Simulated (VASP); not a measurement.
# Cr (I4/mmm) in VASP: further runs

Runs on Cr. Level: PBEsol. Tasks: single point.

Everything below comes from runs of VASP 6.6.1. Logs are shortened: lines on timing, memory, paths and dates and some standing lists are left out, and cuts for length are marked.

**1. The cell of the first run**

It takes space group I4/mmm (No. 139, tetragonal). The conventional cell has a = 2.576 Å, b = 2.576 Å, c = 3.680 Å, α = 90.00°, β = 90.00°, γ = 90.00°. Cr (site symmetry 4/mmm) has 12 Cr at 2.58 to 2.59 Å within 3.4 Å.

This isn't the form of Cr at room conditions, which is bcc.

**2. Single point, PBEsol (strain -0.0100 x Voigt [1, 1, 0, 0, 0, 0])**

Input file INCAR:

```
SYSTEM = Cr
  ALGO = Fast
  EDIFF = 1E-6
  ENCUT = 520
  GGA = PS
  ISIF = 2
  ISMEAR = 0
  LASPH = .True.
  LCHARG = .True.
  LELF = .True.
  LREAL = .False.
  LVHAR = .True.
  LWAVE = .False.
  NBANDS = 12
  NELM = 60
  PREC = Accurate
  SIGMA = 0.15
```

Input file KPOINTS:

```
k-points
0
Gamma
  22 22 22
  0 0 0
```

Input file POSCAR:

```
Cr
1.0
    0.0000000000      1.8216000000      1.8400000000
    1.8216000000      0.0000000000      1.8400000000
    1.8216000000      1.8216000000      0.0000000000
Cr
1
Direct
    0.0000000000      0.0000000000      0.0000000000
```

Potentials or basis: VASP PAW PBE potentials, release 64 (Cr_pv).

Started as:

```
$ cat potpaw_PBE.64/Cr_pv/POTCAR > POTCAR
$ mpirun -np 1 vasp_std > vasp.out
```

OUTCAR:

```text
SYSTEM = Cr
   EDIFF = 1E-6
   ENCUT = 520
   GGA = PS
   ISIF = 2
   ISMEAR = 0
   LASPH = .True.
   LREAL = .False.
   NELM = 60
   PREC = Accurate

 ion  position               nearest neighbor table
   1  0.000  0.000  0.000-

  LATTYP: Found a body centered tetragonal cell.
 ALAT       =     2.5761314252
 C/A-ratio  =     1.4284985479

  Lattice vectors:

 A1 = (  -1.8216000000,   0.0000000000,   1.8400000000)
 A2 = (   1.8216000000,   0.0000000000,   1.8400000000)
 A3 = (   0.0000000000,   1.8216000000,  -1.8400000000)

Analysis of symmetry for initial positions (statically):
=====================================================================
 Subroutine PRICEL returns:
 Original cell was already a primitive cell.

 Routine SETGRP: Setting up the symmetry group for a
 body centered tetragonal supercell.

 Subroutine GETGRP returns: Found 16 space group operations
 (whereof 16 operations were pure point group operations)
 out of a pool of 16 trial point group operations.

The static configuration has the point symmetry D_4h.

Analysis of symmetry for dynamics (positions and initial velocities):
=====================================================================
 Subroutine PRICEL returns:
 Original cell was already a primitive cell.

 Routine SETGRP: Setting up the symmetry group for a
 body centered tetragonal supercell.

 Subroutine GETGRP returns: Found 16 space group operations
 (whereof 16 operations were pure point group operations)
 out of a pool of 16 trial point group operations.

The dynamic configuration has the point symmetry D_4h.

 Subroutine INISYM returns: Found 16 space group operations
 (whereof 16 operations are pure point group operations),
 and found     1 'primitive' translations

----------------------------------------------------------------------------------------

                                     Primitive cell

  volume of cell :      12.2111

  direct lattice vectors                    reciprocal lattice vectors
     0.000000000  1.821600000  1.840000000    -0.274483970  0.274483970  0.271739130
     1.821600000  0.000000000  1.840000000     0.274483970 -0.274483970  0.271739130
     1.821600000  1.821600000  0.000000000     0.274483970  0.274483970 -0.271739130

  length of vectors
     2.589174880  2.589174880  2.576131425     0.473840748  0.473840748  0.473840748

  position of ions in fractional coordinates (direct lattice)
     0.000000000  0.000000000  0.000000000

  ion indices of the primitive-cell ions
   primitive index   ion index
                 1           1

----------------------------------------------------------------------------------------

 KPOINTS: k-points

Automatic generation of k-mesh.
 Grid dimensions read from file:
 generate k-points for:   22   22   22

 Generating k-lattice:

  Cartesian coordinates                     Fractional coordinates (reciprocal lattice)
    -0.012476544  0.012476544  0.012351779     0.045454545 -0.000000000  0.000000000
     0.012476544 -0.012476544  0.012351779    -0.000000000  0.045454545  0.000000000
     0.012476544  0.012476544 -0.012351779     0.000000000  0.000000000  0.045454545

  Length of vectors
     0.021538216  0.021538216  0.021538216

  Shift w.r.t. Gamma in fractional coordinates (k-lattice)
     0.000000000  0.000000000  0.000000000

 Subroutine IBZKPT returns following result:
 ===========================================

 Found    834 irreducible k-points:

 Following reciprocal coordinates:
            Coordinates               Weight
  0.000000  0.000000  0.000000      1.000000
  0.045455 -0.000000  0.000000      8.000000
  0.090909 -0.000000  0.000000      8.000000
  0.136364 -0.000000  0.000000      8.000000
  0.181818 -0.000000  0.000000      8.000000
  0.227273 -0.000000  0.000000      8.000000
[... 16 lines left out ...]
  0.500000  0.045455  0.000000      8.000000
 -0.454545  0.045455  0.000000      8.000000
 [... further k-points ...]
   k-points           NKPTS =    834   k-points in BZ     NKDIM =    834   number of bands    NBANDS=     12
   number of dos      NEDOS =    301   number of ions     NIONS =      1
   total plane-waves  NPLWV =   8000
   dimension x,y,z NGX =    20 NGY =   20 NGZ =   20
   dimension x,y,z NGXF=    40 NGYF=   40 NGZF=   40
   ions per type =               1
   NGX,Y,Z   is equivalent  to a cutoff of  12.84, 12.84, 12.91 a.u.
   NGXF,Y,Z  is equivalent  to a cutoff of  25.68, 25.68, 25.81 a.u.
 SYSTEM =  Cr
   PREC   = accura    normal or accurate (medium, high low for compatibility)
   ISTART =      0    job   : 0-new  1-cont  2-samecut
   ICHARG =      2    charge: 1-file 2-atom 10-const
   ISPIN  =      1    spin polarized calculation?
   LNONCOLLINEAR =      F non collinear calculations
   LSORBIT =      F    spin-orbit coupling
   LASPH  =      T    aspherical Exc in radial PAW
   ENCUT  =  520.0 eV  38.22 Ry    6.18 a.u.   4.81  4.81  4.79*2*pi/ulx,y,z
   NELM   =     60;   NELMIN=  2; NELMDL= -5     # of ELM steps
   EDIFF  = 0.1E-05   stopping-criterion for ELM
   LREAL  =      F    real-space projection
[... 7 lines left out ...]
   TEBEG  =    0.0;   TEEND  =   0.0 temperature during run
   PSTRESS=    0.0 pullay stress
   NELECT =      12.0000    total number of electrons
   NUPDOWN=      -1.0000    fix difference up-down
   EMIN   =  10.00;   EMAX   =-10.00  energy-range for DOS
   EFERMI =   0.00;   METHOD = LEGACY
   ISMEAR =     0;   SIGMA  =   0.15  broadening in eV -4-tet -1-fermi 0-gaus
   EFERMI_NEDOS =   21; number of points for ismear=-14 and -15
   IALGO  =     68    algorithm
   IMIX   =      4    mixing-type and parameters
     AMIX     =   0.40;   BMIX     =  1.00
     AMIX_MAG =   1.60;   BMIX_MAG =  1.00
  volume/ion in A,a.u.               =      12.21        82.40
  Fermi-wavevector in a.u.,A,eV,Ry     =   1.627611  3.075739 36.043435  2.649118
  Thomas-Fermi vector in A             =   2.720378
   LORBIT       =      0    0 simple, 1 ext, 2 COOP (PROOUT), +10 PAW based schemes
   GGA     = PS    functional components
   LHFCALC =     F    Hartree Fock is set to
   AEXX    =    0.0000 exact exchange contribution
   IVDW    =     0    specifies the selected vdW correction
   LEPSILON=     F    determine dielectric tensor
   LRPA    =     F    only Hartree local field effects (RPA)
 non-spin polarized calculation
 RMM-DIIS sequential band-by-band and
 Gauss-broadening in eV      SIGMA  =   0.15
  energy-cutoff  :      520.00
  volume of cell :       12.21
 maximum number of plane-waves:       342
   NGX =  9   NGY =  9   NGZ =  9

 number of electron      12.0000000 magnetization

 Free energy of the ion-electron system (eV)
  ---------------------------------------------------
  ext. energy  EPLUGINS =         0.00000000
  ---------------------------------------------------
  free energy    TOTEN  =        -9.80620294 eV

  energy without entropy =       -9.78436011  energy(sigma->0) =       -9.79528152

 E-fermi :   9.8070     XC(G=0): -13.4977

 val. band max:        9.8060542817   @ k =   0.3182   0.0909   0.0455
 cond. band min:       9.8074520394   @ k =  -0.4091   0.1818   0.0909
 fundamental gap:      0.0013977577
 Fermi energy:         9.8070036744

 k-point     1 :       0.0000    0.0000    0.0000
  band No.  band energies     occupation
      1     -32.4649      2.00000
      2     -32.4596      2.00000
      3     -32.4596      2.00000
      4       2.3793      2.00000
      5       9.3492      1.99998
      6       9.4335      1.99957
      7       9.4335      1.99957
      8      11.0222      0.00000
      9      11.1205      0.00000
     10      17.2792      0.00000
     11      29.4439      0.00000
     12      34.6591      0.00000

 k-point     2 :       0.0455   -0.0000    0.0000
  band No.  band energies     occupation
      1     -32.4782      2.00000
      2     -32.4649      2.00000
      3     -32.4616      2.00000
      4       2.4616      2.00000
      5       9.3424      1.99999
      6       9.4286      1.99964
      7       9.4609      1.99890
      8      11.0076      0.00000
      9      11.1042      0.00000
     10      17.2792      0.00000
     11      29.4705      0.00000
     12      34.0305      0.00000

 k-point     3 :       0.0909   -0.0000    0.0000
  band No.  band energies     occupation
      1     -32.5255      2.00000
      2     -32.4716      2.00000
      3     -32.4673      2.00000
      4       2.7045      2.00000
      5       9.2517      2.00000
      6       9.4847      1.99762
      7       9.5362      1.98931
      8      10.9722      0.00000
      9      11.0633      0.00000
     10      17.2791      0.00000
     11      29.4734      0.00000
     12      32.5355      0.00000
[... 286 lines left out ...]
 k-point    23 :       0.5000    0.0455    0.0000
  band No.  band energies     occupation
      1     -33.2329      2.00000
      2     -32.5792      2.00000
      3     -32.5589      2.00000
      4       6.0590      2.00000
      5       9.1532      2.00000
      6       9.3688      1.99996
      7      10.3520      0.00000
      8      12.2321      0.00000
      9      12.5245      0.00000
     10      17.2744      0.00000
     11      18.8859      0.00000
     12      28.3598      0.00000

 k-point    24 :      -0.4545    0.0455    0.0000
  band No.  band energies     occupation
      1     -33.2283      2.00000
      2     -32.5813      2.00000
      3     -32.5554      2.00000
      4       6.0538      2.00000
      5       9.1703      2.00000
      6       9.3685      1.99996
      7      10.2923      0.00000
      8      12.1646      0.00000
      9      12.5440      0.00000
     10      17.2748      0.00000
     11      18.9984      0.00000
     12      28.3724      0.00000

 [... further k-points ...]
[... 5 lines left out ...]
  --------------------------------------------------------------------------------------
  -------------------------------------------------------------------------------------
  Total       -1.2086455     -1.2086455     -0.9848327      0.0000000      0.0000000     -0.0000000
  in kB     -158.5826523   -158.5826523   -129.2168553      0.0000000      0.0000000     -0.0000000
  external PRESSURE =    -148.7940533 kB  Pullay stress =       0.0000000 kB

 VOLUME and BASIS-vectors are now :
 -----------------------------------------------------------------------------
  energy-cutoff  :      520.00
  volume of cell :       12.21
      direct lattice vectors                 reciprocal lattice vectors
     0.000000000  1.821600000  1.840000000    -0.274483970  0.274483970  0.271739130
     1.821600000  0.000000000  1.840000000     0.274483970 -0.274483970  0.271739130
     1.821600000  1.821600000  0.000000000     0.274483970  0.274483970 -0.271739130

 POSITION                                       TOTAL-FORCE (eV/Angst)
 -----------------------------------------------------------------------------------
      0.00000      0.00000      0.00000         0.000000      0.000000      0.000000
 -----------------------------------------------------------------------------------
    total drift:                               -0.000000     -0.000000     -0.000000

  FREE ENERGIE OF THE ION-ELECTRON SYSTEM (eV)
  ---------------------------------------------------
  free  energy   TOTEN  =        -9.8062029417 eV

  energy  without entropy=       -9.7843601060  energy(sigma->0) =       -9.79528152
```

It took 75 s on 1 thread of AMD EPYC 9R45 (Zen 5), shared host; peak memory 0.19 GiB.

What came out:

```yaml
Free_energy: -9.8062 eV
Pressure: -14.9 GPa
Band_gap_on_the_k_mesh: zero (bands 6 and 7 overlap by 2.77 eV)
```

Levels at points of the mesh, in eV from the Fermi level:
```
           k point  band 4  band 5  band 6  band 7  band 8  band 9
(0.00, 0.00, 0.00)   -7.43   -0.46   -0.37   -0.37    1.22    1.31
(0.50, 0.00, 0.00)   -3.80   -0.58   -0.49    0.77    2.42    2.46
(0.50, 0.50, 0.00)   -3.98   -3.13    2.40    2.75    2.75    3.41
(0.50, 0.00, 0.50)   -3.98   -3.15    2.39    2.72    2.79    3.64
```

Caveat: the cell differs from its parent crystal (strain -0.0100 x Voigt [1, 1, 0, 0, 0, 0]); the cell stands under tension; the PAW data sets were made with another functional, which shifts forces and pressure a little; the run has no spin polarisation. Spin polarisation is off, so any magnetic state and its effect on volume and gap are missing.

**3. Single point, PBEsol (strain -0.0050 x Voigt [1, 1, 0, 0, 0, 0])**

Input file INCAR:

```
PREC = Accurate ; ENCUT = 520
EDIFF = 1E-6 ; ISMEAR = 0
SIGMA = 0.15 ; LREAL = F
LASPH = T ; NELM = 60
ALGO = Normal ; ISIF = 2
LWAVE = F ; LCHARG = F
GGA = PS ; NBANDS = 12
```

Input file KPOINTS:

```
regular mesh
0
Gamma
  22 22 22
```

Input file POSCAR:

```
Cr
1.0
    0.0000000000      1.8308000000      1.8400000000
    1.8308000000      0.0000000000      1.8400000000
    1.8308000000      1.8308000000      0.0000000000
Cr
1
Direct
    0.0000000000      0.0000000000      0.0000000000
```

Potentials or basis: VASP PAW PBE potentials, release 64 (Cr_pv).

Started as:

```
$ cat potpaw_PBE.64/Cr_pv/POTCAR > POTCAR
$ mpirun -np 1 vasp_std > vasp.out
```

OUTCAR:

```text
PREC = Accurate
   ENCUT = 520
   EDIFF = 1E-6
   ISMEAR = 0
   LREAL = F
   LASPH = T
   NELM = 60
   ISIF = 2
   GGA = PS

 ion  position               nearest neighbor table
   1  0.000  0.000  0.000-

  LATTYP: Found a body centered tetragonal cell.
 ALAT       =     2.5891421900
 C/A-ratio  =     1.4213201632

  Lattice vectors:

 A1 = (  -1.8308000000,   0.0000000000,   1.8400000000)
 A2 = (   1.8308000000,   0.0000000000,   1.8400000000)
 A3 = (   0.0000000000,   1.8308000000,  -1.8400000000)

Analysis of symmetry for initial positions (statically):
[... 529 lines left out ...]
      5       9.0683      2.00000
      6       9.2213      1.99998
      7      10.1448      0.00001
      8      12.0076      0.00000
      9      12.3635      0.00000
     10      17.1314      0.00000
     11      18.7531      0.00000
     12      28.1837      0.00000

 [... further k-points ...]
[... 5 lines left out ...]
  --------------------------------------------------------------------------------------
  -------------------------------------------------------------------------------------
  Total       -1.3290097     -1.3290097     -1.2168692      0.0000000     -0.0000000      0.0000000
  in kB     -172.6271543   -172.6271543   -158.0610516      0.0000000     -0.0000000      0.0000000
  external PRESSURE =    -167.7717867 kB  Pullay stress =       0.0000000 kB

 VOLUME and BASIS-vectors are now :
 -----------------------------------------------------------------------------
  energy-cutoff  :      520.00
  volume of cell :       12.33
      direct lattice vectors                 reciprocal lattice vectors
     0.000000000  1.830800000  1.840000000    -0.273104654  0.273104654  0.271739130
     1.830800000  0.000000000  1.840000000     0.273104654 -0.273104654  0.271739130
     1.830800000  1.830800000  0.000000000     0.273104654  0.273104654 -0.271739130

 POSITION                                       TOTAL-FORCE (eV/Angst)
 -----------------------------------------------------------------------------------
      0.00000      0.00000      0.00000        -0.000000      0.000000      0.000000
 -----------------------------------------------------------------------------------
    total drift:                               -0.000000     -0.000000     -0.000000

  FREE ENERGIE OF THE ION-ELECTRON SYSTEM (eV)
  ---------------------------------------------------
  free  energy   TOTEN  =        -9.7934752854 eV

  energy  without entropy=       -9.7712666315  energy(sigma->0) =       -9.78237096
```

Run time: 62 s. Hardware: 1 thread of AMD EPYC 9R45 (Zen 5), shared host; peak memory 0.19 GiB.

What came out:

| Quantity | Value |
| --- | --- |
| Free energy | -9.7935 eV |
| Pressure | -16.8 GPa |
| Band gap on the k mesh | zero (bands 6 and 7 overlap by 2.74 eV) |

Levels at points of the mesh, in eV from the Fermi level:
```tsv
k point	band 3	band 4	band 5	band 6	band 7	band 8	band 9	band 10
(0.00, 0.00, 0.00)	-42.28	-7.39	-0.42	-0.38	-0.38	1.22	1.27	7.46
(0.50, 0.00, 0.00)	-42.38	-3.76	-0.55	-0.50	0.75	2.40	2.42	7.46
(0.50, 0.50, 0.00)	-42.55	-3.93	-3.09	2.36	2.72	2.72	3.44	7.46
(0.50, 0.00, 0.50)	-42.55	-3.93	-3.10	2.36	2.70	2.74	3.56	7.46
```

Caveat: the cell differs from its parent crystal (strain -0.0050 x Voigt [1, 1, 0, 0, 0, 0]); the cell stands under tension; the PAW data sets were made with another functional, which shifts forces and pressure a little; the run has no spin polarisation.
